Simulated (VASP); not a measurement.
# H13O6F in VASP: further runs, part 2 of 2

VASP 6.6.1. Earlier steps stand in the parts before.

## Step 3: Single point, PBE+D3(BJ)

This run uses another cell than the first one, of 13.91 Å³/atom.

The input, INCAR:

```
SYSTEM = H13O6F
PREC = Accurate
ENCUT = 520
EDIFF = 1E-6
ISMEAR = -1
SIGMA = 0.05
LREAL = .False.
LASPH = .True.
NELM = 120
ALGO = Normal
ISIF = 2
LWAVE = .False.
LCHARG = .True.
GGA = PE
IVDW = 12
LELF = .True.
LVHAR = .True.
NBANDS = 44
GGA_COMPAT = .False.
```

The input, KPOINTS:

```
regular mesh
0
Gamma
  1 1 1
  0 0 0
```

The input, POSCAR:

```
H13O6F
1.0
    6.5280840000      0.0000000000      0.0000000000
    0.0000000000      6.5280840000      0.0000000000
    0.0000000000      0.0000000000      6.5280840000
O H F
6 13 1
Direct
    0.4311525403     -0.0081340865      0.5508813918
    0.8050601065      0.4733394975      0.5550326865
    0.6020755860      0.1760547199      0.2654377609
    0.2827629056      0.4583121173      0.2208611286
    1.0262888774      0.1642135732      0.8120299923
    0.3204462443      0.5229865302      0.7729373580
    0.3005322848      0.0547480700      0.5818858949
    0.4989825499      0.0574900691      0.4306010768
    0.8007556275      0.5891774677      0.4597367313
    0.7716812467      0.3620051458      0.4759283122
    0.5150669017      0.2935470806      0.2377879941
    0.6203045181      0.1203415887      0.1245388387
    0.2064005304      0.3261447003      0.2154537227
    0.2758696120      0.5098126801      0.0744169346
    1.0428327822      0.3017118040      0.7766290997
    0.9098841253      0.1154856463      0.7380879290
    0.2461978124      0.6415664995      0.7358667566
    0.4352885165      0.5096288589      0.6727241868
    0.5490278618      0.0079809022      0.7162898026
    0.6304606375     -0.0164519942      0.8591188471
```

Potentials or basis: VASP PAW PBE potentials, release 64 (O, H, F).

The run is started by

```sh
> cat potpaw_PBE.64/O/POTCAR potpaw_PBE.64/H/POTCAR potpaw_PBE.64/F/POTCAR > POTCAR
> mpirun -np 1 vasp_gam > vasp.out
```

OUTCAR:

```text
SYSTEM = H13O6F
   PREC = Accurate
   ENCUT = 520
   EDIFF = 1E-6
   ISMEAR = -1
   LREAL = .False.
   LASPH = .True.
   NELM = 120
   ISIF = 2
   GGA = PE
   IVDW = 12
 IVDW          = 12

 ion  position               nearest neighbor table
   1  0.431  0.992  0.551-   7 0.97   8 1.00  19 1.33
   2  0.805  0.473  0.555-  10 0.92   9 0.98
   3  0.602  0.176  0.265-  11 0.97  12 1.00
   4  0.283  0.458  0.221-  13 1.00  14 1.01
   5  0.026  0.164  0.812-  15 0.93  16 0.95
   6  0.320  0.523  0.773-  17 0.94  18 1.00
   7  0.301  0.055  0.582-   1 0.97
   8  0.499  0.057  0.431-   1 1.00
   9  0.801  0.589  0.460-   2 0.98
  10  0.772  0.362  0.476-   2 0.92
  11  0.515  0.294  0.238-   3 0.97
  12  0.620  0.120  0.125-   3 1.00
  13  0.206  0.326  0.215-   4 1.00
  14  0.276  0.510  0.074-   4 1.01
  15  0.043  0.302  0.777-   5 0.93
  16  0.910  0.115  0.738-   5 0.95
  17  0.246  0.642  0.736-   6 0.94
  18  0.435  0.510  0.673-   6 1.00
  19  0.549  0.008  0.716-  20 1.09   1 1.33
  20  0.630  0.984  0.859-  19 1.09

  LATTYP: Found a simple cubic cell.
 ALAT       =     6.5280840000

  Lattice vectors:

 A1 = (   6.5280840000,   0.0000000000,   0.0000000000)
 A2 = (   0.0000000000,   6.5280840000,   0.0000000000)
 A3 = (   0.0000000000,   0.0000000000,   6.5280840000)

Analysis of symmetry for initial positions (statically):
=====================================================================
 Subroutine PRICEL returns:
 Original cell was already a primitive cell.

 Routine SETGRP: Setting up the symmetry group for a
 simple cubic supercell.

 Subroutine GETGRP returns: Found  1 space group operations
 (whereof  1 operations were pure point group operations)
 out of a pool of 48 trial point group operations.

The static configuration has the point symmetry C_1 .

Analysis of symmetry for dynamics (positions and initial velocities):
=====================================================================
 Subroutine PRICEL returns:
 Original cell was already a primitive cell.

 Routine SETGRP: Setting up the symmetry group for a
 simple cubic supercell.

 Subroutine GETGRP returns: Found  1 space group operations
 (whereof  1 operations were pure point group operations)
 out of a pool of 48 trial point group operations.

The dynamic configuration has the point symmetry C_1 .

 Subroutine INISYM returns: Found  1 space group operations
 (whereof  1 operations are pure point group operations),
 and found     1 'primitive' translations

----------------------------------------------------------------------------------------

                                     Primitive cell

  volume of cell :     278.2000

  direct lattice vectors                    reciprocal lattice vectors
     6.528084000  0.000000000  0.000000000     0.153184303  0.000000000  0.000000000
     0.000000000  6.528084000  0.000000000     0.000000000  0.153184303  0.000000000
     0.000000000  0.000000000  6.528084000     0.000000000  0.000000000  0.153184303

  length of vectors
     6.528084000  6.528084000  6.528084000     0.153184303  0.153184303  0.153184303

  position of ions in fractional coordinates (direct lattice)
     0.431152540  0.991865913  0.550881392
     0.805060107  0.473339497  0.555032686
     0.602075586  0.176054720  0.265437761
     0.282762906  0.458312117  0.220861129
     0.026288877  0.164213573  0.812029992
     0.320446244  0.522986530  0.772937358
[... 12 lines left out ...]
     0.549027862  0.007980902  0.716289803
     0.630460638  0.983548006  0.859118847

  ion indices of the primitive-cell ions
   primitive index   ion index
                 1           1
                 2           2
                 3           3
                 4           4
                 5           5
                 6           6
[... 12 lines left out ...]
                19          19
                20          20

----------------------------------------------------------------------------------------

 KPOINTS: regular mesh

Automatic generation of k-mesh.
 Grid dimensions read from file:
 generate k-points for:    1    1    1

 Generating k-lattice:

  Cartesian coordinates                     Fractional coordinates (reciprocal lattice)
     0.153184303  0.000000000  0.000000000     1.000000000  0.000000000  0.000000000
     0.000000000  0.153184303  0.000000000     0.000000000  1.000000000  0.000000000
     0.000000000  0.000000000  0.153184303     0.000000000  0.000000000  1.000000000

  Length of vectors
     0.153184303  0.153184303  0.153184303

  Shift w.r.t. Gamma in fractional coordinates (k-lattice)
     0.000000000  0.000000000  0.000000000

 Subroutine IBZKPT returns following result:
 ===========================================

 Found      1 irreducible k-points:

 Following reciprocal coordinates:
            Coordinates               Weight
  0.000000  0.000000  0.000000      1.000000
   k-points           NKPTS =      1   k-points in BZ     NKDIM =      1   number of bands    NBANDS=     44
   number of dos      NEDOS =    301   number of ions     NIONS =     20
   total plane-waves  NPLWV = 125000
   dimension x,y,z NGX =    50 NGY =   50 NGZ =   50
   dimension x,y,z NGXF=   100 NGYF=  100 NGZF=  100
   ions per type =               6  13   1
   NGX,Y,Z   is equivalent  to a cutoff of  12.73, 12.73, 12.73 a.u.
   NGXF,Y,Z  is equivalent  to a cutoff of  25.47, 25.47, 25.47 a.u.
 SYSTEM =  H13O6F
   PREC   = accura    normal or accurate (medium, high low for compatibility)
   ISTART =      0    job   : 0-new  1-cont  2-samecut
   ICHARG =      2    charge: 1-file 2-atom 10-const
   ISPIN  =      1    spin polarized calculation?
   LNONCOLLINEAR =      F non collinear calculations
   LSORBIT =      F    spin-orbit coupling
   LASPH  =      T    aspherical Exc in radial PAW
   ENCUT  =  520.0 eV  38.22 Ry    6.18 a.u.  12.14 12.14 12.14*2*pi/ulx,y,z
   NELM   =    120;   NELMIN=  2; NELMDL= -5     # of ELM steps
   EDIFF  = 0.1E-05   stopping-criterion for ELM
   LREAL  =      F    real-space projection
   EDIFFG = 0.1E-04   stopping-criterion for IOM
   NSW    =      0    number of steps for IOM
   IBRION =     -1    ionic relax: 0-MD 1-quasi-New 2-CG
   NFREE  =      0    steps in history (QN), initial steepest desc. (CG)
   ISIF   =      2    stress and relaxation
   ISYM   =      2    0-nonsym 1-usesym 2-fastsym
   POTIM  = 0.5000    time-step for ionic-motion
   TEBEG  =    0.0;   TEEND  =   0.0 temperature during run
   PSTRESS=    0.0 pullay stress
   NELECT =      56.0000    total number of electrons
   NUPDOWN=      -1.0000    fix difference up-down
   EMIN   =  10.00;   EMAX   =-10.00  energy-range for DOS
   EFERMI =   0.00;   METHOD = LEGACY
   ISMEAR =    -1;   SIGMA  =   0.05  broadening in eV -4-tet -1-fermi 0-gaus
   EFERMI_NEDOS =   21; number of points for ismear=-14 and -15
   IALGO  =     38    algorithm
   IMIX   =      4    mixing-type and parameters
     AMIX     =   0.40;   BMIX     =  1.00
     AMIX_MAG =   1.60;   BMIX_MAG =  1.00
  volume/ion in A,a.u.               =      13.91        93.87
  Fermi-wavevector in a.u.,A,eV,Ry     =   0.959441  1.813081 12.524540  0.920528
  Thomas-Fermi vector in A             =   2.088638
   LORBIT       =      0    0 simple, 1 ext, 2 COOP (PROOUT), +10 PAW based schemes
   GGA     = PE    functional components
   LHFCALC =     F    Hartree Fock is set to
   AEXX    =    0.0000 exact exchange contribution
   IVDW    =    12    specifies the selected vdW correction
   LEPSILON=     F    determine dielectric tensor
   LRPA    =     F    only Hartree local field effects (RPA)
 non-spin polarized calculation
  energy-cutoff  :      520.00
  volume of cell :      278.20
 maximum number of plane-waves:      3749
 NGX is ok and might be reduce to    50

 number of electron      55.9999995 magnetization

 Free energy of the ion-electron system (eV)
  ---------------------------------------------------
  ext. energy  EPLUGINS =         0.00000000
  ---------------------------------------------------
  free energy    TOTEN  =       -95.32062042 eV

  energy without entropy =      -95.32062042  energy(sigma->0) =      -95.32062042

 E-fermi :  -3.4839     XC(G=0):  -5.6508

 val. band max:       -4.6707205821   @ k =   0.0000   0.0000   0.0000
 cond. band min:      -0.1039371873   @ k =   0.0000   0.0000   0.0000
 fundamental gap:      4.5667833948
 Fermi energy:        -3.4838734752

 k-point     1 :       0.0000    0.0000    0.0000
  band No.  band energies     occupation
      1     -25.4903      2.00000
      2     -23.9786      2.00000
      3     -23.5044      2.00000
      4     -23.3488      2.00000
      5     -23.1647      2.00000
      6     -22.8423      2.00000
[... 32 lines left out ...]
     39       6.0867      0.00000
     40       6.1976      0.00000
 [bands above 40 left out]

------------------------ aborting loop because EDIFF is reached ----------------------------------------

 Edisp (eV)   -0.48358

 E8    (eV) :    -0.0985

  FORCE on cell =-STRESS in cart. coord.  units (eV):
  Direction    XX          YY          ZZ          XY          YZ          ZX
  --------------------------------------------------------------------------------------
  -------------------------------------------------------------------------------------
  Total       0.21423     4.56650    -1.77132     0.41488    -0.38711     1.17098
  in kB       1.23377    26.29884   -10.20118     2.38932    -2.22937     6.74378
  external pressure =        5.78 kB  Pullay stress =        0.00 kB

 VOLUME and BASIS-vectors are now :
 -----------------------------------------------------------------------------
  energy-cutoff  :      520.00
  volume of cell :      278.20
      direct lattice vectors                 reciprocal lattice vectors
     6.528084000  0.000000000  0.000000000     0.153184303  0.000000000  0.000000000
     0.000000000  6.528084000  0.000000000     0.000000000  0.153184303  0.000000000
     0.000000000  0.000000000  6.528084000     0.000000000  0.000000000  0.153184303

 POSITION                                       TOTAL-FORCE (eV/Angst)
 -----------------------------------------------------------------------------------
      2.81460      6.47498      3.59620         0.032243     -0.726689      0.999399
      5.25550      3.09000      3.62330         0.576086      3.054352      1.673877
      3.93040      1.14930      1.73280         0.844324     -0.352239     -1.003069
      1.84590      2.99190      1.44180        -0.418426     -0.633726     -1.226614
      0.17162      1.07200      5.30100         0.968483     -2.068673      0.762494
      2.09190      3.41410      5.04580         1.234322     -1.342935     -0.056128
[... 12 lines left out ...]
      3.58410      0.05210      4.67600        -0.041135     -0.631272      0.823713
      4.11570      6.42068      5.60840        -0.118318      0.468878     -0.510695
 -----------------------------------------------------------------------------------
    total drift:                               -0.000564     -0.000255     -0.000621

  FREE ENERGIE OF THE ION-ELECTRON SYSTEM (eV)
  ---------------------------------------------------
  free  energy   TOTEN  =       -95.8041956384 eV

  energy  without entropy=      -95.8041956383  energy(sigma->0) =      -95.80419564
```

It took 49 s on 1 thread of Intel Xeon (Emerald Rapids), shared host; peak memory 0.33 GiB.

Results:

- Free energy: -95.8042 eV
- Pressure: 0.6 GPa
- Largest force: 3.587 eV/Å
- Dispersion energy per atom: -0.024 eV

Forces in eV/Å, atoms in the order of the input:
```
O    0.032 -0.727  0.999
O    0.576  3.054  1.674
O    0.844 -0.352 -1.003
O   -0.418 -0.634 -1.227
O    0.968 -2.069  0.762
O    1.234 -1.343 -0.056
H   -0.419  0.325  0.173
H   -0.005  0.352 -0.697
H    0.078 -0.261  0.288
H   -0.803 -2.784 -2.115
H   -0.752  0.978  0.046
H    0.193 -0.298  0.305
H    0.249  1.010 -0.121
H    0.282 -0.608  1.123
H    0.296  2.261 -0.699
H   -0.942 -0.296 -0.023
H   -0.531  1.250 -0.612
H   -0.723  0.303  0.867
H   -0.041 -0.631  0.824
F   -0.118  0.469 -0.511
```

Caveat: the k points lie up to 0.96 Å⁻¹ apart, too coarse for converged energies, forces and pressures.
